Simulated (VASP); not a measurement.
## HgTe: vibrations by perturbation theory with PBE

Crystal: HgTe.

```
Hg Te
1.0
     0.00000    3.30414    3.30414
     3.30414    0.00000    3.30414
     3.30414    3.30414    0.00000
Hg Te
1 1
Direct
  0.00000 0.00000 0.00000
  0.75000 0.75000 0.75000
```

- Program: VASP 6.6.1
- Task: vibrations by perturbation theory
- Functional: PBE
- Potentials or basis: VASP PAW PBE potentials, release 64 (Hg, Te)
- Cutoff: 520 eV
- k mesh: 12 × 12 × 12
- Occupations: fermi-dirac, width 0.15 eV
- Spin: no spin polarisation
- Dipole correction: no
- Further INCAR settings: ALGO = Normal; EDIFF = 1e-08; IBRION = 8; NSW = 1

```json
{
 "Highest phonon frequency at Γ, LO-TO splitting left out": "102 cm⁻¹"
}
```

Phonon frequencies in cm⁻¹ (negative: imaginary):
| q point | frequencies |
| --- | --- |
| (0.000, 0.000, 0.000) | 0 0 0 102 102 102 |

It took 4.5 min on 1 thread of Intel(R) Xeon(R) 6975P-C (Granite Rapids), with other jobs on the host, peak memory 0.7 GiB.
